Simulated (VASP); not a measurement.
# SiC16 in VASP: a series of runs

Runs on SiC16. Level: PBE+D3(BJ). Tasks: single point.

Program: VASP 6.6.1. These are calculated values, not measurements. Logs are shortened: lines on timing, memory, paths and dates and some standing lists are left out, and cuts for length are marked.

## Step 1: The cell of the first run

The cell holds a slab with vacuum, 17 atoms: a = 4.930 Å, b = 4.422 Å, c = 22.694 Å, α = 90.00°, β = 90.00°, γ = 90.00°.

## Step 2: Single point, PBE+D3(BJ), collinear spin

INCAR

```
PREC     = Accurate       # precision mode
ENCUT    = 520            # plane-wave cutoff, eV
EDIFF    = 1E-6           # SCF threshold, eV
ISMEAR   = 0              # smearing method
SIGMA    = 0.05           # smearing width, eV
LREAL    = Auto         
LASPH    = T              # aspherical terms in the spheres
NELM     = 150            # most SCF steps
ALGO     = Fast           # electronic algorithm
ISIF     = 2              # what is computed and relaxed
LWAVE    = F              # write WAVECAR
LCHARG   = T              # write CHGCAR
ISPIN    = 2              # spin polarisation
MAGMOM   = 0 0 0 0 0 0 0 0 0 0 0 0 0 0 0 0 2 # initial moments
LORBIT   = 11             # projections on sites
LDIPOL   = T            
IDIPOL   = 3            
DIPOL    = 0.5 0.5 0.310
GGA      = PE             # functional
IVDW     = 12             # dispersion correction
LVHAR    = T            
LVACPOTAV= T            
NBANDS   = 52             # bands
KPAR     = 4
```

KPOINTS

```
regular mesh
0
Gamma
  6 6 1
```

POSCAR

```
SiC16
1.0
    4.9298676323      0.0000000000      0.0000000000
    0.0000000000      4.4224271195      0.0000000000
    0.0000000000      0.0000000000     22.6937497910
C Si
16 1
Direct
    0.2500000000      0.4155274488      0.1762599851
    0.7500000000      0.4155274488      0.1762599851
    0.0000000000      0.5195584910      0.2001803947
    0.5000000000      0.5195584910      0.2001803947
    0.0000000000      0.7272227621      0.2480852155
    0.5000000000      0.7272227621      0.2480852155
    0.2500000000      0.8312538043      0.2720056251
    0.7500000000      0.8312538043      0.2720056251
    0.2500000000      0.0442051686      0.3198734326
    0.7500000000      0.0442051686      0.3198734326
    0.0000000000      0.1500808487      0.3425973485
    0.5000000000      0.1500808487      0.3425973485
    0.0000000000      0.3779776253      0.3900566375
    0.5000000000      0.3779776253      0.3900566375
    0.2500000000      0.4764186278      0.4095290499
    0.7500000000      0.4764186278      0.4095290499
    0.3333333333      0.9764186278      0.5593500373
```

Potentials or basis: VASP PAW PBE potentials, release 64 (C, Si).

Command:

```
cat potpaw_PBE.64/C/POTCAR potpaw_PBE.64/Si/POTCAR > POTCAR
mpirun -np 4 vasp_std > vasp.out
```

OUTCAR:

```text
PREC = Accurate
   ENCUT = 520
   EDIFF = 1E-6
   ISMEAR = 0
   LREAL = Auto
   LASPH = T
   NELM = 150
   ISIF = 2
   ISPIN = 2
   LORBIT = 11
   GGA = PE
   IVDW = 12
 IVDW          = 12

 ion  position               nearest neighbor table
   1  0.250  0.416  0.176-   3 1.42   4 1.42
   2  0.750  0.416  0.176-   3 1.42   4 1.42
   3  0.000  0.520  0.200-   5 1.42   2 1.42   1 1.42
   4  0.500  0.520  0.200-   6 1.42   2 1.42   1 1.42
   5  0.000  0.727  0.248-   3 1.42   7 1.42   8 1.42
   6  0.500  0.727  0.248-   4 1.42   7 1.42   8 1.42
   7  0.250  0.831  0.272-   5 1.42   6 1.42   9 1.44
   8  0.750  0.831  0.272-   5 1.42   6 1.42  10 1.44
   9  0.250  0.044  0.320-  11 1.42  12 1.42   7 1.44
  10  0.750  0.044  0.320-  11 1.42  12 1.42   8 1.44
  11  0.000  0.150  0.343-   9 1.42  10 1.42  13 1.48
  12  0.500  0.150  0.343-   9 1.42  10 1.42  14 1.48
  13  0.000  0.378  0.390-  15 1.38  16 1.38  11 1.48
  14  0.500  0.378  0.390-  15 1.38  16 1.38  12 1.48
  15  0.250  0.476  0.410-  13 1.38  14 1.38
  16  0.750  0.476  0.410-  13 1.38  14 1.38
  17  0.333  0.976  0.559-

  LATTYP: Found a simple orthorhombic cell.
 ALAT       =     4.4224271195
 B/A-ratio  =     1.1147425382
 C/A-ratio  =     5.1315147040

  Lattice vectors:

 A1 = (   0.0000000000,  -4.4224271195,   0.0000000000)
 A2 = (   4.9298676323,   0.0000000000,   0.0000000000)
 A3 = (   0.0000000000,   0.0000000000,  22.6937497910)

Analysis of symmetry for initial positions (statically):
=====================================================================
 Subroutine PRICEL returns:
 Original cell was already a primitive cell.

 Routine SETGRP: Setting up the symmetry group for a
 simple orthorhombic supercell.

 Subroutine GETGRP returns: Found  1 space group operations
 (whereof  1 operations were pure point group operations)
 out of a pool of  8 trial point group operations.

The static configuration has the point symmetry C_1 .

Analysis of symmetry for dynamics (positions and initial velocities):
=====================================================================
 Subroutine PRICEL returns:
 Original cell was already a primitive cell.

 Routine SETGRP: Setting up the symmetry group for a
 simple orthorhombic supercell.

 Subroutine GETGRP returns: Found  1 space group operations
 (whereof  1 operations were pure point group operations)
[... 186 lines left out ...]

 Free energy of the ion-electron system (eV)
  ---------------------------------------------------
  ext. energy  EPLUGINS =         0.00000000
  ---------------------------------------------------
  free energy    TOTEN  =      -136.12780420 eV

  energy without entropy =     -136.10556171  energy(sigma->0) =     -136.11668296

 E-fermi :  -2.1368     XC(G=0):  -4.4122

 val. band max:       -2.1373269855   @ k =   0.1667   0.3333   0.0000
 cond. band min:      -2.1339353581   @ k =  -0.1667   0.3333   0.0000
 fundamental gap:      0.0033916274
 Fermi energy:        -2.1368311540

 spin component 1

 k-point     1 :       0.0000    0.0000    0.0000
  band No.  band energies     occupation
      1     -21.3252      1.00000
      2     -20.2136      1.00000
      3     -18.5938      1.00000
      4     -17.0908      1.00000
      5     -17.0307      1.00000
      6     -16.7128      1.00000
[... 969 lines left out ...]
     45       3.8942      0.00000
     46       4.2689      0.00000
 Fermi energy:        -2.1368311540

 spin component 2

 k-point     1 :       0.0000    0.0000    0.0000
  band No.  band energies     occupation
      1     -21.3217      1.00000
      2     -20.2092      1.00000
      3     -18.5879      1.00000
      4     -17.0878      1.00000
      5     -17.0279      1.00000
      6     -16.7067      1.00000
[... 969 lines left out ...]
     45       4.3377      0.00000
     46       4.6019      0.00000
 [bands above 46 left out]

------------------------ aborting loop because EDIFF is reached ----------------------------------------

 Edisp (eV)   -2.03531

 E8    (eV) :    -0.6086

  FORCE on cell =-STRESS in cart. coord.  units (eV):
  Direction    XX          YY          ZZ          XY          YZ          ZX
  --------------------------------------------------------------------------------------
  -------------------------------------------------------------------------------------
  Total       1.75251    -1.87080    -1.25202     0.06639    -0.12961     0.11554
  in kB       5.67505    -6.05810    -4.05435     0.21498    -0.41970     0.37415
  external pressure =       -1.48 kB  Pullay stress =        0.00 kB

 VOLUME and BASIS-vectors are now :
 -----------------------------------------------------------------------------
  energy-cutoff  :      520.00
  volume of cell :      494.77
      direct lattice vectors                 reciprocal lattice vectors
     4.929867632  0.000000000  0.000000000     0.202845203  0.000000000  0.000000000
     0.000000000  4.422427120  0.000000000     0.000000000  0.226120176  0.000000000
     0.000000000  0.000000000 22.693749791     0.000000000  0.000000000  0.044064996

 POSITION                                       TOTAL-FORCE (eV/Angst)
 -----------------------------------------------------------------------------------
      1.23247      1.83764      4.00000         0.001591      1.173431      1.550904
      3.69740      1.83764      4.00000        -0.001549      1.192545      1.532187
      0.00000      2.29771      4.54284        -0.014370     -1.876031     -2.308383
      2.46493      2.29771      4.54284         0.014591     -1.872501     -2.305433
      0.00000      3.21609      5.62998        -0.006906      0.818028      0.975435
      2.46493      3.21609      5.62998         0.007338      0.817460      0.975399
[... 9 lines left out ...]
      3.69740      2.10693      9.29375        -0.022382      0.242146      0.336112
      1.64329      4.31814     12.69375         0.032102     -0.031808     -0.276004
 -----------------------------------------------------------------------------------
    total drift:                               -0.000974     -0.018778     -0.034923

  FREE ENERGIE OF THE ION-ELECTRON SYSTEM (eV)
  ---------------------------------------------------
  free  energy   TOTEN  =      -138.1631164169 eV

  energy  without entropy=     -138.1408739237  energy(sigma->0) =     -138.15199517

 vacuum level on the upper side and lower side of the slab         2.433         4.152

 total charge

# of ion       s       p       d       tot
------------------------------------------
    1        0.924   1.516   0.000   2.439
    2        0.923   1.516   0.000   2.440
    3        0.864   1.776   0.000   2.639
    4        0.864   1.776   0.000   2.639
    5        0.868   1.763   0.000   2.631
    6        0.868   1.763   0.000   2.631
[... 9 lines left out ...]
   16        0.898   1.614   0.000   2.512
   17        0.955   0.532   0.000   1.487
--------------------------------------------------
tot         14.982  28.082   0.000  43.064

 magnetization (x)

# of ion       s       p       d       tot
------------------------------------------
    1        0.001   0.004   0.000   0.005
    2        0.002   0.004   0.000   0.005
    3        0.000   0.001   0.000   0.001
    4        0.000   0.001   0.000   0.001
    5       -0.000  -0.000   0.000  -0.001
    6       -0.000  -0.000   0.000  -0.000
[... 9 lines left out ...]
   16       -0.049  -0.320   0.000  -0.369
   17        0.007   0.508   0.000   0.515
--------------------------------------------------
tot          0.011   0.540   0.000   0.551
```

stdout:

```text
POSCAR found type information on POSCAR C Si
 POSCAR found :  2 types and      17 ions
 scaLAPACK will be used
 LDA part: xc-table for (Slater+PW92), standard interpolation
 POSCAR, INCAR and KPOINTS ok, starting setup
 FFT: planning ... GRIDC
 FFT: planning ... GRID_SOFT
 FFT: planning ... GRID
 WAVECAR not read
 entering main loop
 -----------------------------------------------------------------------------
|                                                                             |
|           W    W    AA    RRRRR   N    N  II  N    N   GGGG   !!!           |
|           W    W   A  A   R    R  NN   N  II  NN   N  G    G  !!!           |
|           W    W  A    A  R    R  N N  N  II  N N  N  G       !!!           |
|           W WW W  AAAAAA  RRRRR   N  N N  II  N  N N  G  GGG   !            |
|           WW  WW  A    A  R   R   N   NN  II  N   NN  G    G                |
|           W    W  A    A  R    R  N    N  II  N    N   GGGG   !!!           |
|                                                                             |
|     Did not find any points to average over, which means that no vacuum     |
|     field-free region was found. Please increase the size of  your cell     |
|     in the dimension of the dipole correction to obtain accurate            |
|     workfunction values.                                                    |
|                                                                             |
 -----------------------------------------------------------------------------
```

It took 50 min on 4 MPI ranks of Oxide Virtual Turin-like, shared host; peak memory 1.2 GiB.

What came out:

```
Free energy                                           : -138.1631 eV
Largest force                                         : 2.975 eV/Å
Net moment                                            : 1.90 μB per cell
Site moments                                          : C +0.01, +0.00, -0.00, -0.01, +0.39, -0.37 (each value once); Si +0.52 μB
Valence electrons inside the program's atomic spheres : C 2.44, 2.64, 2.63, 2.65, 2.62, 2.66, 2.51 (each value once); Si 1.49
Dispersion energy per atom                            : -0.120 eV
```

Forces on the atoms (eV/Å):
```
C    0.002  1.173  1.551
C   -0.002  1.193  1.532
C   -0.014 -1.876 -2.308
C    0.015 -1.873 -2.305
C   -0.007  0.818  0.975
C    0.007  0.817  0.975
C    0.000 -0.128 -0.186
C    0.000 -0.149 -0.201
C   -0.005 -0.037 -0.101
C    0.006 -0.035 -0.068
C   -0.006  0.153  0.167
C    0.005  0.174  0.175
C   -0.065 -0.241 -0.359
C    0.062 -0.238 -0.363
C   -0.006  0.037  0.455
C   -0.022  0.242  0.336
Si   0.032 -0.032 -0.276
```

Caveat: a moment this small can come from the mesh or the smearing.

(Part 1 of 2 ends here.)
